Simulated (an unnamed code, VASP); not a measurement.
# Two plane-wave programs on Mo

```
Mo
1.0
    -1.58066    1.58066    1.58066
     1.58066   -1.58066    1.58066
     1.58066    1.58066   -1.58066
Mo
1
Direct
  0.00000 0.00000 0.00000
```

Alike in both runs: functional PBE; k mesh 17 × 17 × 17; occupations methfessel-paxton of order 1, width 0.1 eV; no spin polarisation.

The unnamed code relaxed the structure, and its values are those at the end. VASP's run is a single point on that final structure, the one shown.

```csv
,VASP,unnamed code
version,VASP 6.6.1,unnamed code
potentials or method,"VASP PAW PBE potentials, release 64 (Mo_sv)",plane-wave PAW DFT
plane-wave cutoff (eV),500,420
valence electrons in the cell,14,14
```

|  | VASP | unnamed code | unnamed code less VASP |
| --- | --- | --- | --- |
| pressure (GPa) | 0.5 | 0.0 | -0.52 |

How long it took:

|  | unnamed code | VASP |
| --- | --- | --- |
| wall time | 1.6 s | not given |
| run on | 4 threads | 1 core |
| processor | AMD EPYC 7R13 (Zen 3) | Intel Xeon 8259CL |
| launch command | `dft run input.yaml --threads 4 --pin off --max-ram 61235MiB --backend cpu --events-out ev --progress --plain --runs-dir out` | `mpirun -np 1 vasp_std > vasp.out` |

Each run was timed once on a host shared with other jobs, which can slow it. The unnamed code's time covers its whole relaxation, of 4 steps. The unnamed code was a development build.
